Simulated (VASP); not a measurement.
# SrCl2 in VASP: further runs

The runs below take SrCl2 through single point, with LDA, PBE.

Everything below comes from runs of VASP 6.6.1. Logs are shortened: lines on timing, memory, paths and dates and some standing lists are left out, and cuts for length are marked.

## Step 1: The cell of the first run

The cell holds a slab with vacuum, 3 atoms: a = 4.187 Å, b = 4.187 Å, c = 31.153 Å, α = 90.00°, β = 90.00°, γ = 120.00°.

## Step 2: Single point, LDA

The input, INCAR:

```
PREC     = Accurate       # precision mode
ENCUT    = 520            # plane-wave cutoff, eV
EDIFF    = 1E-6           # SCF threshold, eV
ISMEAR   = 0              # smearing method
SIGMA    = 0.01           # smearing width, eV
LREAL    = F              # projectors in reciprocal space
LASPH    = T              # aspherical terms in the spheres
NELM     = 100            # most SCF steps
ALGO     = Normal         # electronic algorithm
ISIF     = 2              # what is computed and relaxed
LWAVE    = F              # write WAVECAR
LCHARG   = F              # write CHGCAR
LDIPOL   = T            
IDIPOL   = 3            
DIPOL    = 0.5 0.5 0.289
NBANDS   = 19             # bands
```

The input, KPOINTS:

```
Automatic mesh
0
Gamma
  12 12 1
```

The input, POSCAR:

```
SrCl2
1.0
    4.1871132615      0.0000000000      0.0000000000
   -2.0935566308      3.6261464530      0.0000000000
    0.0000000000      0.0000000000     31.1533909600
Sr Cl
1 2
Direct
    0.3333333333      0.6666666667      0.2888931100
    0.6666666667      0.3333333333      0.3419824033
    0.6666666667      0.3333333333      0.2358038166
```

Potentials or basis: VASP PAW LDA potentials, release 64 (Sr_sv, Cl).

Run with:

```bash
cat potpaw_LDA.64/Sr_sv/POTCAR potpaw_LDA.64/Cl/POTCAR > POTCAR
mpirun -np 1 vasp_std > vasp.out
```

OUTCAR:

```text
PREC = Accurate
   ENCUT = 520
   EDIFF = 1E-6
   ISMEAR = 0
   LREAL = F
   LASPH = T
   NELM = 100
   ISIF = 2

 ion  position               nearest neighbor table
   1  0.333  0.667  0.289-   2 2.93   2 2.93   2 2.93   3 2.93   3 2.93   3 2.93
   2  0.667  0.333  0.342-   1 2.93   1 2.93   1 2.93
   3  0.667  0.333  0.236-   1 2.93   1 2.93   1 2.93

  LATTYP: Found a hexagonal cell.
 ALAT       =     4.1871132615
 C/A-ratio  =     7.4403029043

  Lattice vectors:

 A1 = (   4.1871132615,   0.0000000000,   0.0000000000)
 A2 = (  -2.0935566308,   3.6261464530,   0.0000000000)
 A3 = (   0.0000000000,   0.0000000000,  31.1533909600)

Analysis of symmetry for initial positions (statically):
=====================================================================
 Subroutine PRICEL returns:
 Original cell was already a primitive cell.

 Routine SETGRP: Setting up the symmetry group for a
 hexagonal supercell.

 Subroutine GETGRP returns: Found 12 space group operations
 (whereof  6 operations were pure point group operations)
 out of a pool of 24 trial point group operations.

The static configuration has the point symmetry C_3v.
 The point group associated with its full space group is D_3h.

Analysis of symmetry for dynamics (positions and initial velocities):
=====================================================================
 Subroutine PRICEL returns:
 Original cell was already a primitive cell.

 Routine SETGRP: Setting up the symmetry group for a
 hexagonal supercell.

 Subroutine GETGRP returns: Found 12 space group operations
 (whereof  6 operations were pure point group operations)
 out of a pool of 24 trial point group operations.

The dynamic configuration has the point symmetry C_3v.
 The point group associated with its full space group is D_3h.

 Subroutine INISYM returns: Found 12 space group operations
 (whereof  6 operations are pure point group operations),
 and found     1 'primitive' translations

----------------------------------------------------------------------------------------

                                     Primitive cell

  volume of cell :     473.0046

  direct lattice vectors                    reciprocal lattice vectors
     4.187113262  0.000000000  0.000000000     0.238828027  0.137887426  0.000000000
    -2.093556631  3.626146453  0.000000000     0.000000000  0.275774852  0.000000000
     0.000000000  0.000000000 31.153390960     0.000000000  0.000000000  0.032099234

  length of vectors
     4.187113262  4.187113262 31.153390960     0.275774852  0.275774852  0.032099234

  position of ions in fractional coordinates (direct lattice)
     0.333333333  0.666666667  0.288893110
     0.666666667  0.333333333  0.341982403
     0.666666667  0.333333333  0.235803817

  ion indices of the primitive-cell ions
   primitive index   ion index
                 1           1
                 2           2
                 3           3

----------------------------------------------------------------------------------------

 KPOINTS: Automatic mesh

Automatic generation of k-mesh.
 Grid dimensions read from file:
 generate k-points for:   12   12    1

 Generating k-lattice:

  Cartesian coordinates                     Fractional coordinates (reciprocal lattice)
     0.019902336  0.011490619  0.000000000     0.083333333  0.000000000  0.000000000
     0.000000000  0.022981238  0.000000000     0.000000000  0.083333333  0.000000000
     0.000000000  0.000000000  0.032099234     0.000000000  0.000000000  1.000000000

  Length of vectors
     0.022981238  0.022981238  0.032099234

  Shift w.r.t. Gamma in fractional coordinates (k-lattice)
     0.000000000  0.000000000  0.000000000

 Subroutine IBZKPT returns following result:
 ===========================================

 Found     19 irreducible k-points:

 Following reciprocal coordinates:
            Coordinates               Weight
  0.000000  0.000000  0.000000      1.000000
  0.083333 -0.000000  0.000000      6.000000
  0.166667 -0.000000  0.000000      6.000000
  0.250000 -0.000000  0.000000      6.000000
  0.333333 -0.000000  0.000000      6.000000
  0.416667 -0.000000  0.000000      6.000000
[... 11 lines left out ...]
  0.333333  0.250000  0.000000     12.000000
  0.333333  0.333333  0.000000      2.000000
   k-points           NKPTS =     19   k-points in BZ     NKDIM =     19   number of bands    NBANDS=     19
   number of dos      NEDOS =    301   number of ions     NIONS =      3
   total plane-waves  NPLWV = 245760
   dimension x,y,z NGX =    32 NGY =   32 NGZ =  240
   dimension x,y,z NGXF=    64 NGYF=   64 NGZF=  480
   ions per type =               1   2
   NGX,Y,Z   is equivalent  to a cutoff of  12.71, 12.71, 12.81 a.u.
   NGXF,Y,Z  is equivalent  to a cutoff of  25.41, 25.41, 25.61 a.u.
 SYSTEM =  unknown system
   PREC   = accura    normal or accurate (medium, high low for compatibility)
   ISTART =      0    job   : 0-new  1-cont  2-samecut
   ICHARG =      2    charge: 1-file 2-atom 10-const
   ISPIN  =      1    spin polarized calculation?
   LNONCOLLINEAR =      F non collinear calculations
   LSORBIT =      F    spin-orbit coupling
   LASPH  =      T    aspherical Exc in radial PAW
   ENCUT  =  520.0 eV  38.22 Ry    6.18 a.u.   7.79  7.79 57.92*2*pi/ulx,y,z
   NELM   =    100;   NELMIN=  2; NELMDL= -5     # of ELM steps
   EDIFF  = 0.1E-05   stopping-criterion for ELM
   LREAL  =      F    real-space projection
   EDIFFG = 0.1E-04   stopping-criterion for IOM
   NSW    =      0    number of steps for IOM
   IBRION =     -1    ionic relax: 0-MD 1-quasi-New 2-CG
   NFREE  =      0    steps in history (QN), initial steepest desc. (CG)
   ISIF   =      2    stress and relaxation
   ISYM   =      2    0-nonsym 1-usesym 2-fastsym
   POTIM  = 0.5000    time-step for ionic-motion
   TEBEG  =    0.0;   TEEND  =   0.0 temperature during run
   PSTRESS=    0.0 pullay stress
   NELECT =      24.0000    total number of electrons
   NUPDOWN=      -1.0000    fix difference up-down
   EMIN   =  10.00;   EMAX   =-10.00  energy-range for DOS
   EFERMI =   0.00;   METHOD = LEGACY
   ISMEAR =     0;   SIGMA  =   0.01  broadening in eV -4-tet -1-fermi 0-gaus
   EFERMI_NEDOS =   21; number of points for ismear=-14 and -15
   IALGO  =     38    algorithm
   IMIX   =      4    mixing-type and parameters
     AMIX     =   0.40;   BMIX     =  1.00
     AMIX_MAG =   1.60;   BMIX_MAG =  1.00
  volume/ion in A,a.u.               =     157.67      1064.00
  Fermi-wavevector in a.u.,A,eV,Ry     =   0.606071  1.145308  4.997719  0.367322
  Thomas-Fermi vector in A             =   1.660029
   LORBIT       =      0    0 simple, 1 ext, 2 COOP (PROOUT), +10 PAW based schemes
   GGA     = CA    functional components
   LHFCALC =     F    Hartree Fock is set to
   AEXX    =    0.0000 exact exchange contribution
   IVDW    =     0    specifies the selected vdW correction
   LEPSILON=     F    determine dielectric tensor
   LRPA    =     F    only Hartree local field effects (RPA)
 non-spin polarized calculation
 Gauss-broadening in eV      SIGMA  =   0.01
  energy-cutoff  :      520.00
  volume of cell :      473.00
 maximum number of plane-waves:     12792
 NGX is ok and might be reduce to    32
   NGX = 15   NGY = 15   NGZ =115

 dipolmoment           0.000000      0.000000     -0.000001 electrons x Angstroem

 number of electron      23.9999999 magnetization

 dipolmoment           0.000000      0.000000      0.000006 electrons x Angstroem

 Free energy of the ion-electron system (eV)
  ---------------------------------------------------
  ext. energy  EPLUGINS =         0.00000000
  ---------------------------------------------------
  free energy    TOTEN  =       -13.18589202 eV

  energy without entropy =      -13.18589202  energy(sigma->0) =      -13.18589202

 E-fermi :  -6.7867     XC(G=0):  -1.9251

 val. band max:       -6.8423783126   @ k =   0.1667   0.0833   0.0000
 cond. band min:      -2.1458720461   @ k =   0.0000   0.0000   0.0000
 fundamental gap:      4.6965062665
 Fermi energy:        -6.7866798590

 k-point     1 :       0.0000    0.0000    0.0000
  band No.  band energies     occupation
      1     -39.4985      2.00000
      2     -21.8286      2.00000
      3     -21.5720      2.00000
      4     -21.5720      2.00000
      5     -19.4696      2.00000
      6     -18.8292      2.00000
[... 11 lines left out ...]
     18       0.4691      0.00000
     19       0.4691      0.00000

 k-point     2 :       0.0833   -0.0000    0.0000
  band No.  band energies     occupation
      1     -39.4974      2.00000
      2     -21.8148      2.00000
      3     -21.6086      2.00000
      4     -21.5760      2.00000
      5     -19.4324      2.00000
      6     -18.8444      2.00000
[... 11 lines left out ...]
     18       0.5528      0.00000
     19       0.7952      0.00000

 k-point     3 :       0.1667   -0.0000    0.0000
  band No.  band energies     occupation
      1     -39.4944      2.00000
      2     -21.7765      2.00000
      3     -21.7028      2.00000
      4     -21.5870      2.00000
      5     -19.3368      2.00000
      6     -18.8867      2.00000
[... 11 lines left out ...]
     18       0.7817      0.00000
     19       1.2306      0.00000

 k-point     4 :       0.2500   -0.0000    0.0000
  band No.  band energies     occupation
      1     -39.4904      2.00000
      2     -21.8200      2.00000
      3     -21.7221      2.00000
      4     -21.6019      2.00000
      5     -19.2175      2.00000
      6     -18.9465      2.00000
[... 297 lines left out ...]
     18       2.0280      0.00000
     19       2.7953      0.00000

 k-point    18 :       0.3333    0.2500    0.0000
  band No.  band energies     occupation
      1     -39.4807      2.00000
      2     -21.9981      2.00000
      3     -21.7120      2.00000
      4     -21.5833      2.00000
      5     -19.0970      2.00000
      6     -18.9614      2.00000
[... 11 lines left out ...]
     18       2.3109      0.00000
     19       3.0120      0.00000

 k-point    19 :       0.3333    0.3333    0.0000
  band No.  band energies     occupation
      1     -39.4802      2.00000
      2     -21.9973      2.00000
      3     -21.7296      2.00000
      4     -21.5750      2.00000
      5     -19.1057      2.00000
      6     -18.9467      2.00000
[... 11 lines left out ...]
     18       2.5199      0.00000
     19       2.9286      0.00000

------------------------ aborting loop because EDIFF is reached ----------------------------------------

 vacuum level on the upper side and lower side of the slab       (xc-potential included)        -0.006        -0.006

  FORCE on cell =-STRESS in cart. coord.  units (eV):
  Direction    XX          YY          ZZ          XY          YZ          ZX
  --------------------------------------------------------------------------------------
  -------------------------------------------------------------------------------------
  Total       -1.3446391     -1.3446391     -1.1098250      0.0000000      0.0000000     -0.0000000
  in kB       -4.5546073     -4.5546073     -3.7592370      0.0000000      0.0000000     -0.0000000
  external PRESSURE =      -4.2894839 kB  Pullay stress =       0.0000000 kB

 VOLUME and BASIS-vectors are now :
 -----------------------------------------------------------------------------
  energy-cutoff  :      520.00
  volume of cell :      473.00
      direct lattice vectors                 reciprocal lattice vectors
     4.187113262  0.000000000  0.000000000     0.238828027  0.137887426  0.000000000
    -2.093556631  3.626146453  0.000000000     0.000000000  0.275774852  0.000000000
     0.000000000  0.000000000 31.153390960     0.000000000  0.000000000  0.032099234

 POSITION                                       TOTAL-FORCE (eV/Angst)
 -----------------------------------------------------------------------------------
     -0.00000      2.41743      9.00000        -0.000000      0.000000      0.000000
      2.09356      1.20872     10.65391         0.000000     -0.000000     -0.327426
      2.09356      1.20872      7.34609         0.000000     -0.000000      0.327426
 -----------------------------------------------------------------------------------
    total drift:                                0.000000     -0.000000      0.000108

  FREE ENERGIE OF THE ION-ELECTRON SYSTEM (eV)
  ---------------------------------------------------
  free  energy   TOTEN  =       -13.1858920193 eV

  energy  without entropy=      -13.1858920193  energy(sigma->0) =      -13.18589202

 vacuum level on the upper side and lower side of the slab         1.447         1.446
```

Wall time 3.3 min (1 thread of Intel Xeon 6975P-C (Granite Rapids), shared host); peak memory 0.5 GiB.

Results:

* Free energy: -13.1859 eV
* Largest force: 0.327 eV/Å
* Band gap on the k mesh: 4.70 eV, indirect (least direct gap 4.73 eV)

Forces in eV/Å, atoms in the order of the input:
```
Sr   0.000  0.000  0.000
Cl   0.000  0.000 -0.327
Cl   0.000  0.000  0.327
```

## Step 3: Single point, PBE

This run uses another cell than the first one, of 159.74 Å³/atom, 1.013 times its volume.

The input, INCAR:

```
SYSTEM = SrCl2
ALGO = Normal
DIPOL = 0.5 0.5 0.289
EDIFF = 1E-7
ENCUT = 520
GGA = PE
IDIPOL = 3
ISIF = 2
ISMEAR = -1
LASPH = .True.
LCHARG = .True.
LDIPOL = .True.
LELF = .True.
LREAL = .False.
LVACPOTAV = .True.
LVHAR = .True.
LWAVE = .False.
NBANDS = 19
NELM = 100
PREC = Accurate
SIGMA = 0.02
```

The input, KPOINTS:

```
k-points
0
Gamma
  12 12 1
  0 0 0
```

The input, POSCAR:

```
SrCl2
1.0
    4.2145310693      0.0000000000      0.0000000000
   -2.1072655347      3.6498909711      0.0000000000
    0.0000000000      0.0000000000     31.1533909600
Sr Cl
1 2
Direct
    0.3333333333      0.6666666667      0.2888931100
    0.6666666667      0.3333333333      0.3419982228
    0.6666666667      0.3333333333      0.2357879971
```

Potentials or basis: VASP PAW PBE potentials, release 64 (Sr_sv, Cl).

Run with:

```bash
cat potpaw_PBE.64/Sr_sv/POTCAR potpaw_PBE.64/Cl/POTCAR > POTCAR
mpirun -np 1 vasp_std > vasp.out
```

OUTCAR:

```text
SYSTEM = SrCl2
   EDIFF = 1E-7
   ENCUT = 520
   GGA = PE
   ISIF = 2
   ISMEAR = -1
   LASPH = .True.
   LREAL = .False.
   NELM = 100
   PREC = Accurate

 ion  position               nearest neighbor table
   1  0.333  0.667  0.289-   2 2.94   2 2.94   2 2.94   3 2.94   3 2.94   3 2.94
   2  0.667  0.333  0.342-   1 2.94   1 2.94   1 2.94
   3  0.667  0.333  0.236-   1 2.94   1 2.94   1 2.94

  LATTYP: Found a hexagonal cell.
 ALAT       =     4.2145310693
 C/A-ratio  =     7.3918997031

  Lattice vectors:

 A1 = (   4.2145310693,   0.0000000000,   0.0000000000)
[... 610 lines left out ...]
  --------------------------------------------------------------------------------------
  -------------------------------------------------------------------------------------
  Total        0.0801956      0.0801956      0.0354472     -0.0000000      0.0000000      0.0000000
  in kB        0.2681183      0.2681183      0.1185109     -0.0000000      0.0000000      0.0000000
  external PRESSURE =       0.2182492 kB  Pullay stress =       0.0000000 kB

 VOLUME and BASIS-vectors are now :
 -----------------------------------------------------------------------------
  energy-cutoff  :      520.00
  volume of cell :      479.22
      direct lattice vectors                 reciprocal lattice vectors
     4.214531069  0.000000000  0.000000000     0.237274322  0.136990393  0.000000000
    -2.107265535  3.649890971  0.000000000     0.000000000  0.273980787  0.000000000
     0.000000000  0.000000000 31.153390960     0.000000000  0.000000000  0.032099234

 POSITION                                       TOTAL-FORCE (eV/Angst)
 -----------------------------------------------------------------------------------
     -0.00000      2.43326      9.00000         0.000000     -0.000000      0.000000
      2.10727      1.21663     10.65440        -0.000000      0.000000      0.019367
      2.10727      1.21663      7.34560        -0.000000      0.000000     -0.019367
 -----------------------------------------------------------------------------------
    total drift:                               -0.000001      0.000000      0.000039

  FREE ENERGIE OF THE ION-ELECTRON SYSTEM (eV)
  ---------------------------------------------------
  free  energy   TOTEN  =       -12.1969233518 eV

  energy  without entropy=      -12.1969233518  energy(sigma->0) =      -12.19692335

 vacuum level on the upper side and lower side of the slab         1.440         1.440
```

OSZICAR:

```text
N       E                     dE             d eps       ncg     rms          rms(c)
DAV:   1     0.193955329225E+03    0.19396E+03   -0.85524E+03   842   0.858E+02
DAV:   2     0.222786316162E+02   -0.17168E+03   -0.16620E+03   987   0.186E+02
DAV:   3    -0.110746528994E+02   -0.33353E+02   -0.33251E+02   973   0.801E+01
[... 17 lines left out ...]
DAV:  21    -0.121969227429E+02   -0.17886E-05   -0.38096E-08   809   0.583E-04    0.739E-05
DAV:  22    -0.121969229322E+02   -0.18926E-06    0.18801E-09   932   0.166E-04    0.535E-05
DAV:  23    -0.121969231785E+02   -0.24636E-06    0.23679E-09   809   0.134E-04    0.192E-05
DAV:  24    -0.121969232787E+02   -0.10022E-06    0.33020E-09   849   0.592E-05    0.237E-05
DAV:  25    -0.121969233518E+02   -0.73107E-07    0.32138E-09   775   0.614E-05
   1 F= -.12196923E+02 E0= -.12196923E+02  d E =-.350052E-12
```

stdout:

```text
POSCAR found type information on POSCAR SrCl
 POSCAR found :  2 types and       3 ions
 scaLAPACK will be used
 LDA part: xc-table for (Slater+PW92), standard interpolation
 POSCAR, INCAR and KPOINTS ok, starting setup
 FFT: planning ... GRIDC
 FFT: planning ... GRID_SOFT
 FFT: planning ... GRID
 WAVECAR not read
 entering main loop
```

It took 3.9 min on 1 thread of Intel Xeon 6975P-C (Granite Rapids), shared host; peak memory 0.64 GiB.

What came out:

- Free energy: -12.1969 eV
- Largest force: 0.019 eV/Å
- Band gap on the k mesh: 4.99 eV, indirect (least direct gap 5.02 eV)
- Ionisation potential of the upper face: 8.09 eV

Forces in eV/Å, atoms in the order of the input:
```
Sr   0.000  0.000  0.000
Cl   0.000  0.000  0.019
Cl   0.000  0.000 -0.019
```
